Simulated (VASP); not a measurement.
# CoSi (P2_12_12_1) in VASP: a series of runs, part 2 of 2

VASP 6.6.1.

## (4) Single point, PBEsol (strain +0.1125 x Voigt [1, -1, 0, 0, 0, 0])

File INCAR:

```
PREC = Accurate
ENCUT = 520
EDIFF = 1E-6
ISMEAR = 0
SIGMA = 0.15
LREAL = F
LASPH = T
NELM = 60
ALGO = Fast
ISIF = 2
LWAVE = F
LCHARG = T
GGA = PS
LELF = T
LVHAR = T
NBANDS = 36
```

File KPOINTS:

```
Automatic mesh
0
Gamma
  10 10 10
```

File POSCAR:

```
CoSi
1.0
    4.8792308938      0.0000000000      0.0000000000
    0.0000000000      3.8924201512      0.0000000000
    0.0000000000      0.0000000000      4.3858255225
Co Si
4 4
Direct
    0.1456446743      0.1456446743      0.1456446743
    0.3543553257      0.8543553257      0.6456446743
    0.6456446743      0.3543553257      0.8543553257
    0.8543553257      0.6456446743      0.3543553257
    0.8433288496      0.8433288496      0.8433288496
    0.6566711504      0.1566711504      0.3433288496
    0.3433288496      0.6566711504      0.1566711504
    0.1566711504      0.3433288496      0.6566711504
```

Potentials or basis: VASP PAW PBE potentials, release 64 (Co, Si).

Command:

```bash
> cat potpaw_PBE.64/Co/POTCAR potpaw_PBE.64/Si/POTCAR > POTCAR
> mpirun -np 1 vasp_std > vasp.out
```

OUTCAR:

```text
PREC = Accurate
   ENCUT = 520
   EDIFF = 1E-6
   ISMEAR = 0
   LREAL = F
   LASPH = T
   NELM = 60
   ISIF = 2
   GGA = PS

 ion  position               nearest neighbor table
   1  0.146  0.146  0.146-   7 2.13   7 2.21   8 2.28   5 2.31   8 2.37   6 2.54   4 2.58   4 2.58
                             6 2.64   2 2.67   2 2.67   3 2.87   3 2.87
   2  0.354  0.854  0.646-   8 2.13   8 2.21   7 2.28   6 2.31   7 2.37   5 2.54   3 2.58   3 2.58
                             5 2.64   1 2.67   1 2.67   4 2.87   4 2.87
   3  0.646  0.354  0.854-   5 2.13   5 2.21   6 2.28   7 2.31   6 2.37   8 2.54   2 2.58   2 2.58
                             8 2.64   4 2.67   4 2.67   1 2.87   1 2.87
[... 1164 lines left out ...]
  external PRESSURE =     127.1349059 kB  Pullay stress =       0.0000000 kB

 VOLUME and BASIS-vectors are now :
 -----------------------------------------------------------------------------
  energy-cutoff  :      520.00
  volume of cell :       83.30
      direct lattice vectors                 reciprocal lattice vectors
     4.879230894  0.000000000  0.000000000     0.204950334  0.000000000  0.000000000
     0.000000000  3.892420151  0.000000000     0.000000000  0.256909573  0.000000000
     0.000000000  0.000000000  4.385825523     0.000000000  0.000000000  0.228007246

 POSITION                                       TOTAL-FORCE (eV/Angst)
 -----------------------------------------------------------------------------------
      0.71063      0.56691      0.63877        -0.498177      0.200998     -0.183660
      1.72898      3.32551      2.83168         0.498177     -0.200998     -0.183660
      3.15025      1.37930      3.74705        -0.498177     -0.200998      0.183660
      4.16860      2.51312      1.55414         0.498177      0.200998      0.183660
      4.11480      3.28259      3.69869         0.361354      0.362160      0.197299
      3.20405      0.60983      1.50578        -0.361354     -0.362160      0.197299
      1.67518      2.55604      0.68713         0.361354     -0.362160     -0.197299
      0.76443      1.33638      2.88005        -0.361354      0.362160     -0.197299
 -----------------------------------------------------------------------------------
    total drift:                                0.000000      0.000000     -0.000000

  FREE ENERGIE OF THE ION-ELECTRON SYSTEM (eV)
  ---------------------------------------------------
  free  energy   TOTEN  =       -58.1116610071 eV

  energy  without entropy=      -58.0865836279  energy(sigma->0) =      -58.09912232
```

OSZICAR:

```text
N       E                     dE             d eps       ncg     rms          rms(c)
DAV:   1     0.358313739269E+03    0.35831E+03   -0.22094E+04 15552   0.168E+03
DAV:   2    -0.336931967787E+02   -0.39201E+03   -0.37426E+03 15552   0.366E+02
DAV:   3    -0.636669952198E+02   -0.29974E+02   -0.28542E+02 16880   0.122E+02
DAV:   4    -0.648891985427E+02   -0.12222E+01   -0.12077E+01 19756   0.227E+01
DAV:   5    -0.649338418126E+02   -0.44643E-01   -0.44604E-01 20020   0.416E+00    0.308E+01
RMM:   6    -0.704206179942E+02   -0.54868E+01   -0.12110E+02 16766   0.101E+02    0.289E+01
RMM:   7    -0.582818752509E+02    0.12139E+02   -0.42052E+01 15552   0.648E+01    0.696E+00
RMM:   8    -0.581441832589E+02    0.13769E+00   -0.49462E-01 17762   0.353E+00    0.234E+00
RMM:   9    -0.581091670134E+02    0.35016E-01   -0.16246E-01 18182   0.201E+00    0.672E-01
RMM:  10    -0.581111868107E+02   -0.20198E-02   -0.46611E-02 21659   0.114E+00    0.465E-01
RMM:  11    -0.581117981689E+02   -0.61136E-03   -0.64472E-03 22099   0.367E-01    0.370E-01
RMM:  12    -0.581116901799E+02    0.10799E-03   -0.74927E-04 17653   0.178E-01    0.200E-01
RMM:  13    -0.581116725556E+02    0.17624E-04   -0.32152E-04 21585   0.107E-01    0.698E-02
RMM:  14    -0.581116782428E+02   -0.56872E-05   -0.85318E-05 23482   0.416E-02    0.615E-02
RMM:  15    -0.581116861942E+02   -0.79515E-05   -0.96813E-06 17952   0.161E-02    0.681E-02
RMM:  16    -0.581116611886E+02    0.25006E-04   -0.43988E-05 23291   0.325E-02    0.257E-02
RMM:  17    -0.581116610071E+02    0.18148E-06   -0.31990E-06 12684   0.932E-03
   1 F= -.58111661E+02 E0= -.58099122E+02  d E =-.250774E-01
```

Run time: 22 min. Hardware: 1 thread of Oxide Virtual Turin-like, shared host; peak memory 0.53 GiB.

What came out:

```yaml
Free_energy: -58.1117 eV
Pressure: 12.7 GPa
Largest_force: 0.568 eV/Å
Band_gap_on_the_k_mesh: zero (bands 26 and 27 overlap by 0.48 eV)
```

Forces on the atoms (eV/Å):
```
Co  -0.498  0.201 -0.184
Co   0.498 -0.201 -0.184
Co  -0.498 -0.201  0.184
Co   0.498  0.201  0.184
Si   0.361  0.362  0.197
Si  -0.361 -0.362  0.197
Si   0.361 -0.362 -0.197
Si  -0.361  0.362 -0.197
```

Stress tensor (GPa, compression positive):
```
-10.23   0.00   0.00
  0.00  45.52   0.00
  0.00   0.00   2.85
```

Levels at points of the mesh, in eV from the Fermi level:
| k point | band 22 | band 23 | band 24 | band 25 | band 26 | band 27 | band 28 | band 29 | band 30 | band 31 |
| --- | --- | --- | --- | --- | --- | --- | --- | --- | --- | --- |
| (0.00, 0.00, 0.00) | -1.11 | -0.87 | -0.60 | -0.35 | -0.06 | -0.06 | 2.29 | 2.50 | 2.65 | 2.69 |
| (0.50, 0.00, 0.00) | -1.23 | -0.77 | -0.77 | -0.28 | -0.28 | 1.18 | 1.18 | 1.88 | 1.88 | 3.02 |
| (0.00, 0.50, 0.00) | -1.29 | -1.09 | -1.09 | -0.71 | -0.71 | 0.93 | 0.93 | 1.21 | 1.21 | 3.49 |
| (0.50, 0.50, 0.00) | -1.36 | -1.22 | -1.22 | -0.20 | -0.20 | 0.63 | 0.63 | 2.16 | 2.16 | 2.40 |
| (0.00, 0.00, 0.50) | -1.29 | -0.72 | -0.72 | -0.60 | -0.60 | 0.41 | 0.41 | 2.32 | 2.32 | 4.93 |
| (0.50, 0.00, 0.50) | -1.62 | -0.91 | -0.91 | 0.14 | 0.14 | 1.00 | 1.00 | 2.45 | 2.45 | 3.47 |
| (0.00, 0.50, 0.50) | -1.60 | -1.54 | -1.54 | -0.23 | -0.23 | 0.16 | 0.16 | 1.59 | 1.59 | 1.80 |
| (0.50, 0.50, 0.50) | -1.24 | -1.24 | -1.24 | -0.34 | -0.34 | -0.34 | -0.34 | 4.34 | 4.34 | 4.34 |

Caveat: the cell differs from its parent crystal (strain +0.1125 x Voigt [1, -1, 0, 0, 0, 0]); the stress differs along the axes, from -10 to 46 GPa; the PAW data sets were made with another functional, which shifts forces and pressure a little; the run has no spin polarisation. Spin polarisation is off, so any magnetic state and its effect on volume and gap are missing.

## (5) Overview

| cell | further INCAR settings | gap on the mesh (eV) | pressure (GPa) | largest force (eV/Å) |
| --- | --- | --- | --- | --- |
| a = 4.221, b = 4.550, c = 4.386 Å, 8 atoms | ALGO = Fast; EDIFF = 1e-07; NBANDS = 36 | none | 1.7 | 0.15 |
| a = 4.961, b = 3.810, c = 4.386 Å, 8 atoms | ALGO = Fast; EDIFF = 1e-07; NBANDS = 36 | none | 17.0 | 0.77 |
| a = 4.879, b = 3.892, c = 4.386 Å, 8 atoms | ALGO = Fast; EDIFF = 1e-06; NBANDS = 36 | none | 12.7 | 0.57 |

Alike in all rows: task single point; level PBEsol; potentials or basis VASP PAW PBE potentials, release 64 (Co, Si); no spin polarisation; k mesh 10 × 10 × 10; cutoff (eV) 520; smearing gaussian 0.15 eV.

Caveats: the PAW data sets were made with another functional, which shifts forces and pressure a little; the run has no spin polarisation; the stress differs along the axes, from -8 to 12 GPa (at least some runs); the stress differs along the axes, from -8 to 56 GPa (at least some runs); the stress differs along the axes, from -10 to 46 GPa (at least some runs).

Total energies depend on the potentials used, so only differences within one code and one set of settings carry meaning.
